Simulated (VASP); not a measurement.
# Pt (Fm-3m) in VASP: further runs

Pt is run at these levels: LDA; tasks: single point, relaxation of cell and atoms.

All numbers are computed with VASP 6.6.1; they aren't measurements. Logs are shortened: lines on timing, memory, paths and dates and some standing lists are left out, and cuts for length are marked.

## Step 1: The cell of the first run

It takes space group Fm-3m (No. 225, cubic). The conventional cell has a = 3.894 Å, b = 3.894 Å, c = 3.894 Å, α = 90.00°, β = 90.00°, γ = 90.00°. Pt (site symmetry m-3m) has 12 Pt at 2.75 Å within 3.6 Å.

## Step 2: Single point, LDA

INCAR

```
  ALGO = Normal
  EDIFF = 1E-6
  ENCUT = 500
  GGA = CA
  GGA_COMPAT = False
  ISIF = 2
  ISMEAR = 0
  LASPH = True
  LCHARG = False
  LREAL = False
  LWAVE = False
  NBANDS = 11
  NELM = 120
  PREC = Accurate
  SIGMA = 0.1
```

KPOINTS

```
k-points
0
Gamma
  18 18 18
```

POSCAR

```
Pt
1.0
    0.0000000000      1.9467946765      1.9467946765
    1.9467946765      0.0000000000      1.9467946765
    1.9467946765      1.9467946765      0.0000000000
Pt
1
Direct
    0.0000000000      0.0000000000      0.0000000000
```

Potentials or basis: VASP PAW LDA potentials, release 64 (Pt).

Launch:

```
$ cat potpaw_LDA.64/Pt/POTCAR > POTCAR
$ mpirun -np 1 vasp_std > vasp.out
```

OUTCAR:

```text
EDIFF = 1E-6
   ENCUT = 500
   GGA = CA
   ISIF = 2
   ISMEAR = 0
   LASPH = True
   LREAL = False
   NELM = 120
   PREC = Accurate

 ion  position               nearest neighbor table
   1  0.000  0.000  0.000-

  LATTYP: Found a face centered cubic cell.
 ALAT       =     3.8935893530

  Lattice vectors:

 A1 = (   0.0000000000,   1.9467946765,   1.9467946765)
 A2 = (   1.9467946765,   0.0000000000,   1.9467946765)
 A3 = (   1.9467946765,   1.9467946765,   0.0000000000)

Analysis of symmetry for initial positions (statically):
=====================================================================
 Subroutine PRICEL returns:
 Original cell was already a primitive cell.

 Routine SETGRP: Setting up the symmetry group for a
 face centered cubic supercell.

 Subroutine GETGRP returns: Found 48 space group operations
 (whereof 48 operations were pure point group operations)
 out of a pool of 48 trial point group operations.

The static configuration has the point symmetry O_h .

Analysis of symmetry for dynamics (positions and initial velocities):
=====================================================================
 Subroutine PRICEL returns:
 Original cell was already a primitive cell.

 Routine SETGRP: Setting up the symmetry group for a
 face centered cubic supercell.

 Subroutine GETGRP returns: Found 48 space group operations
 (whereof 48 operations were pure point group operations)
 out of a pool of 48 trial point group operations.

The dynamic configuration has the point symmetry O_h .

 Subroutine INISYM returns: Found 48 space group operations
 (whereof 48 operations are pure point group operations),
 and found     1 'primitive' translations

----------------------------------------------------------------------------------------

                                     Primitive cell

  volume of cell :      14.7567

  direct lattice vectors                    reciprocal lattice vectors
     0.000000000  1.946794676  1.946794676    -0.256832426  0.256832426  0.256832426
     1.946794676  0.000000000  1.946794676     0.256832426 -0.256832426  0.256832426
     1.946794676  1.946794676  0.000000000     0.256832426  0.256832426 -0.256832426

  length of vectors
     2.753183435  2.753183435  2.753183435     0.444846811  0.444846811  0.444846811

  position of ions in fractional coordinates (direct lattice)
     0.000000000  0.000000000  0.000000000

  ion indices of the primitive-cell ions
   primitive index   ion index
                 1           1

----------------------------------------------------------------------------------------

 KPOINTS: k-points

Automatic generation of k-mesh.
 Grid dimensions read from file:
 generate k-points for:   18   18   18

 Generating k-lattice:

  Cartesian coordinates                     Fractional coordinates (reciprocal lattice)
    -0.014268468  0.014268468  0.014268468     0.055555556  0.000000000  0.000000000
     0.014268468 -0.014268468  0.014268468     0.000000000  0.055555556  0.000000000
     0.014268468  0.014268468 -0.014268468     0.000000000  0.000000000  0.055555556

  Length of vectors
     0.024713712  0.024713712  0.024713712

  Shift w.r.t. Gamma in fractional coordinates (k-lattice)
     0.000000000  0.000000000  0.000000000

 Subroutine IBZKPT returns following result:
 ===========================================

 Found    195 irreducible k-points:

 Following reciprocal coordinates:
            Coordinates               Weight
  0.000000  0.000000  0.000000      1.000000
  0.055556  0.000000  0.000000      8.000000
  0.111111  0.000000  0.000000      8.000000
  0.166667  0.000000  0.000000      8.000000
  0.222222  0.000000  0.000000      8.000000
  0.277778  0.000000  0.000000      8.000000
[... 16 lines left out ...]
 -0.277778  0.055556  0.000000     24.000000
 -0.222222  0.055556  0.000000     24.000000
 [... further k-points ...]
   k-points           NKPTS =    195   k-points in BZ     NKDIM =    195   number of bands    NBANDS=     11
   number of dos      NEDOS =    301   number of ions     NIONS =      1
   total plane-waves  NPLWV =   8000
   dimension x,y,z NGX =    20 NGY =   20 NGZ =   20
   dimension x,y,z NGXF=    40 NGYF=   40 NGZF=   40
   ions per type =               1
   NGX,Y,Z   is equivalent  to a cutoff of  12.08, 12.08, 12.08 a.u.
   NGXF,Y,Z  is equivalent  to a cutoff of  24.15, 24.15, 24.15 a.u.
 SYSTEM =  unknown system
   PREC   = accura    normal or accurate (medium, high low for compatibility)
   ISTART =      0    job   : 0-new  1-cont  2-samecut
   ICHARG =      2    charge: 1-file 2-atom 10-const
   ISPIN  =      1    spin polarized calculation?
   LNONCOLLINEAR =      F non collinear calculations
   LSORBIT =      F    spin-orbit coupling
   LASPH  =      T    aspherical Exc in radial PAW
   ENCUT  =  500.0 eV  36.75 Ry    6.06 a.u.   5.02  5.02  5.02*2*pi/ulx,y,z
   NELM   =    120;   NELMIN=  2; NELMDL= -5     # of ELM steps
   EDIFF  = 0.1E-05   stopping-criterion for ELM
   LREAL  =      F    real-space projection
   EDIFFG = 0.1E-04   stopping-criterion for IOM
   NSW    =      0    number of steps for IOM
   IBRION =     -1    ionic relax: 0-MD 1-quasi-New 2-CG
   NFREE  =      0    steps in history (QN), initial steepest desc. (CG)
   ISIF   =      2    stress and relaxation
   ISYM   =      2    0-nonsym 1-usesym 2-fastsym
   POTIM  = 0.5000    time-step for ionic-motion
   TEBEG  =    0.0;   TEEND  =   0.0 temperature during run
   PSTRESS=    0.0 pullay stress
   NELECT =      10.0000    total number of electrons
   NUPDOWN=      -1.0000    fix difference up-down
   EMIN   =  10.00;   EMAX   =-10.00  energy-range for DOS
   EFERMI =   0.00;   METHOD = LEGACY
   ISMEAR =     0;   SIGMA  =   0.10  broadening in eV -4-tet -1-fermi 0-gaus
   EFERMI_NEDOS =   21; number of points for ismear=-14 and -15
   IALGO  =     38    algorithm
   IMIX   =      4    mixing-type and parameters
     AMIX     =   0.40;   BMIX     =  1.00
     AMIX_MAG =   1.60;   BMIX_MAG =  1.00
  volume/ion in A,a.u.               =      14.76        99.58
  Fermi-wavevector in a.u.,A,eV,Ry     =   1.437953  2.717337 28.132885  2.067709
  Thomas-Fermi vector in A             =   2.556974
   LORBIT       =      0    0 simple, 1 ext, 2 COOP (PROOUT), +10 PAW based schemes
   GGA     = CA    functional components
   LHFCALC =     F    Hartree Fock is set to
   AEXX    =    0.0000 exact exchange contribution
   IVDW    =     0    specifies the selected vdW correction
   LEPSILON=     F    determine dielectric tensor
   LRPA    =     F    only Hartree local field effects (RPA)
 non-spin polarized calculation
 Gauss-broadening in eV      SIGMA  =   0.10
  energy-cutoff  :      500.00
  volume of cell :       14.76
 maximum number of plane-waves:       388
   NGX =  9   NGY =  9   NGZ =  9

 number of electron      10.0000000 magnetization

 Free energy of the ion-electron system (eV)
  ---------------------------------------------------
  ext. energy  EPLUGINS =         0.00000000
  ---------------------------------------------------
  free energy    TOTEN  =        -7.50697719 eV

  energy without entropy =       -7.49667056  energy(sigma->0) =       -7.50182387

 E-fermi :  11.5712     XC(G=0): -13.8141

 val. band max:       11.5664806903   @ k =  -0.3333   0.3889   0.1111
 cond. band min:      11.5823483212   @ k =   0.3889   0.2222   0.0000
 fundamental gap:      0.0158676309
 Fermi energy:        11.5711584553

 k-point     1 :       0.0000    0.0000    0.0000
  band No.  band energies     occupation
      1       1.0761      2.00000
      2       7.6115      2.00000
      3       7.6115      2.00000
      4       7.6115      2.00000
      5       9.8828      2.00000
      6       9.8828      2.00000
      7      26.1251      0.00000
      8      31.1701      0.00000
      9      31.1701      0.00000
     10      31.1701      0.00000
     11      36.7037      0.00000

 k-point     2 :       0.0556    0.0000    0.0000
  band No.  band energies     occupation
      1       1.2035      2.00000
      2       7.5529      2.00000
      3       7.6631      2.00000
      4       7.6631      2.00000
      5       9.8527      2.00000
      6       9.8527      2.00000
      7      26.3287      0.00000
      8      30.5118      0.00000
      9      31.3700      0.00000
     10      31.3700      0.00000
     11      37.4480      0.00000

 k-point     3 :       0.1111    0.0000    0.0000
  band No.  band energies     occupation
      1       1.5738      2.00000
      2       7.4029      2.00000
      3       7.7986      2.00000
      4       7.7986      2.00000
      5       9.7881      2.00000
      6       9.7881      2.00000
      7      26.8856      0.00000
      8      29.1243      0.00000
      9      31.9524      0.00000
     10      31.9524      0.00000
     11      38.3543      0.00000

 k-point     4 :       0.1667    0.0000    0.0000
  band No.  band energies     occupation
      1       2.1454      2.00000
      2       7.2364      2.00000
      3       7.9522      2.00000
      4       7.9522      2.00000
      5       9.7684      2.00000
      6       9.7684      2.00000
      7      27.5422      0.00000
      8      27.6025      0.00000
      9      32.8615      0.00000
     10      32.8615      0.00000
     11      36.7739      0.00000

 k-point     5 :       0.2222    0.0000    0.0000
  band No.  band energies     occupation
      1       2.8255      2.00000
      2       7.1813      2.00000
      3       8.0209      2.00000
      4       8.0209      2.00000
      5       9.9074      2.00000
      6       9.9074      2.00000
      7      25.8667      0.00000
      8      28.0426      0.00000
      9      33.9605      0.00000
     10      33.9605      0.00000
     11      35.3951      0.00000
[... 211 lines left out ...]
 k-point    21 :      -0.3889    0.0556    0.0000
  band No.  band energies     occupation
      1       4.0762      2.00000
      2       7.5858      2.00000
      3       7.7142      2.00000
      4       9.3031      2.00000
      5      11.0852      2.00000
      6      11.8874      0.00001
      7      19.4059      0.00000
      8      26.2760      0.00000
      9      30.5663      0.00000
     10      31.8478      0.00000
     11      38.3168      0.00000

 k-point    22 :      -0.3333    0.0556    0.0000
  band No.  band energies     occupation
      1       3.9966      2.00000
      2       7.7210      2.00000
      3       7.8391      2.00000
      4       8.2787      2.00000
      5      10.5854      2.00000
      6      11.3621      1.99688
      7      21.3983      0.00000
      8      26.8668      0.00000
      9      31.3580      0.00000
     10      33.3280      0.00000
     11      36.5340      0.00000

 k-point    23 :      -0.2778    0.0556    0.0000
  band No.  band energies     occupation
      1       3.7120      2.00000
      2       7.4473      2.00000
      3       7.9125      2.00000
      4       7.9887      2.00000
      5      10.0705      2.00000
      6      10.8374      2.00000
      7      23.4554      0.00000
      8      27.6273      0.00000
      9      32.3291      0.00000
     10      34.8715      0.00000
     11      35.1991      0.00000

 k-point    24 :      -0.2222    0.0556    0.0000
  band No.  band energies     occupation
      1       3.1568      2.00000
      2       7.1052      2.00000
      3       8.0238      2.00000
      4       8.0929      2.00000
      5       9.6677      2.00000
      6      10.3800      2.00000
      7      25.3590      0.00000
      8      28.1627      0.00000
      9      32.8162      0.00000
     10      34.1766      0.00000
     11      35.4387      0.00000

 [... further k-points ...]

------------------------ aborting loop because EDIFF is reached ----------------------------------------

  FORCE on cell =-STRESS in cart. coord.  units (eV):
  Direction    XX          YY          ZZ          XY          YZ          ZX
  --------------------------------------------------------------------------------------
  -------------------------------------------------------------------------------------
  Total        0.0750084      0.0750084      0.0750084     -0.0000000      0.0000000      0.0000000
  in kB        8.1438573      8.1438573      8.1438573     -0.0000000      0.0000000      0.0000000
  external PRESSURE =       8.1438573 kB  Pullay stress =       0.0000000 kB

 VOLUME and BASIS-vectors are now :
 -----------------------------------------------------------------------------
  energy-cutoff  :      500.00
  volume of cell :       14.76
      direct lattice vectors                 reciprocal lattice vectors
     0.000000000  1.946794676  1.946794676    -0.256832426  0.256832426  0.256832426
     1.946794676  0.000000000  1.946794676     0.256832426 -0.256832426  0.256832426
     1.946794676  1.946794676  0.000000000     0.256832426  0.256832426 -0.256832426

 POSITION                                       TOTAL-FORCE (eV/Angst)
 -----------------------------------------------------------------------------------
      0.00000      0.00000      0.00000         0.000000      0.000000      0.000000
 -----------------------------------------------------------------------------------
    total drift:                                0.000000     -0.000000     -0.000000

  FREE ENERGIE OF THE ION-ELECTRON SYSTEM (eV)
  ---------------------------------------------------
  free  energy   TOTEN  =        -7.5069771894 eV

  energy  without entropy=       -7.4966705556  energy(sigma->0) =       -7.50182387
```

Wall time 18 s (1 thread of Intel Xeon 8481C, shared host); peak memory 0.14 GiB.

Results:

* Free energy: -7.5070 eV
* Pressure: 0.8 GPa
* Band gap on the k mesh: zero (bands 5 and 6 overlap by 2.32 eV)

Levels at points of the mesh, in eV from the Fermi level:
| k point | band 3 | band 4 | band 5 | band 6 | band 7 | band 8 |
| --- | --- | --- | --- | --- | --- | --- |
| (0.00, 0.00, 0.00) | -3.96 | -3.96 | -1.69 | -1.69 | 14.55 | 19.60 |
| (0.50, 0.00, 0.00) | -4.02 | -0.57 | 0.05 | 0.05 | 5.99 | 14.13 |
| (0.50, 0.50, 0.00) | 0.03 | 0.51 | 0.51 | 1.72 | 9.10 | 11.40 |

Caveat: spin-orbit coupling is left out, which moves the levels of the heavy elements.

## Step 3: Relaxation of cell and atoms, LDA

This run uses another cell than the first one, of 15.06 Å³/atom.

INCAR

```
SYSTEM = Pt
ALGO     = Normal         ! electronic algorithm
EDIFF    = 1E-7           ! SCF threshold, eV
EDIFFG   = -0.002         ! ionic threshold
ENCUT    = 500            ! plane-wave cutoff, eV
GGA      = CA             ! functional
GGA_COMPAT= .FALSE.      
IBRION   = 2              ! ionic algorithm
ISIF     = 3              ! what is computed and relaxed
ISMEAR   = 0              ! smearing method
LASPH    = .TRUE.         ! aspherical terms in the spheres
LCHARG   = .FALSE.        ! write CHGCAR
LREAL    = .FALSE.        ! projectors in reciprocal space
LWAVE    = .FALSE.        ! write WAVECAR
NELM     = 120            ! most SCF steps
NELMIN   = 4            
NSW      = 100            ! ionic steps
PREC     = Accurate       ! precision mode
SIGMA    = 0.1            ! smearing width, eV
```

KPOINTS

```
k-points
0
G
  18 18 18
  0 0 0
```

POSCAR

```
Pt
1.0
    0.0000000000      1.9600000000      1.9600000000
    1.9600000000      0.0000000000      1.9600000000
    1.9600000000      1.9600000000      0.0000000000
Pt
1
Direct
    0.0000000000      0.0000000000      0.0000000000
```

Potentials or basis: VASP PAW LDA potentials, release 64 (Pt).

Launch:

```
$ cat potpaw_LDA.64/Pt/POTCAR > POTCAR
$ mpirun -np 1 vasp_std > vasp.out
```

Run time: 54 s. Hardware: 1 thread of Intel Xeon 8481C, shared host; peak memory 0.15 GiB.

Results (log left out):

| Item | Value |
| --- | --- |
| Free energy | -7.5073 eV |
| Relaxed volume | 14.80 Å³/atom |
| Relaxed cell | a = 2.756 Å, b = 2.756 Å, c = 2.756 Å, α = 60.00°, β = 60.00°, γ = 60.00° |
| Space group after relaxing (to 0.1 Å) | Fm-3m (No. 225) |
| Energy gained by relaxing | 4.3 meV/atom |
| Ionic steps | 4 |
| Pressure after relaxing | 0.0 GPa |
| Band gap on the k mesh | zero (bands 5 and 6 overlap by 2.30 eV) |

The path:
```csv
step,energy change (eV),largest force (eV/Å),pressure (GPa),volume (Å³)
1,0.0000,0.0000,-5.16,15.06
2,0.0384,0.0000,18.87,14.03
3,-0.0043,0.0000,-0.12,14.80
4,-0.0043,0.0000,-0.01,14.80
```

Final structure:
```yaml
crystal:
  lattice:
    - [0.00000, 1.94850, 1.94850]
    - [1.94850, 0.00000, 1.94850]
    - [1.94850, 1.94850, 0.00000]
  atoms:
    - { symbol: Pt, position: [0.00000, 0.00000, 0.00000] }
```

Levels at points of the mesh, in eV from the Fermi level:
| k point | band 2 | band 3 | band 4 | band 5 | band 6 | band 7 | band 8 | band 9 |
| --- | --- | --- | --- | --- | --- | --- | --- | --- |
| (0.00, 0.00, 0.00) | -3.94 | -3.94 | -3.94 | -1.68 | -1.68 | 14.56 | 19.59 | 19.59 |
| (0.50, 0.00, 0.00) | -4.00 | -4.00 | -0.56 | 0.04 | 0.04 | 5.97 | 14.14 | 19.02 |
| (0.50, 0.50, 0.00) | -6.86 | 0.03 | 0.51 | 0.51 | 1.72 | 9.07 | 11.39 | 11.39 |

Caveat: spin-orbit coupling is left out, which moves the levels of the heavy elements.
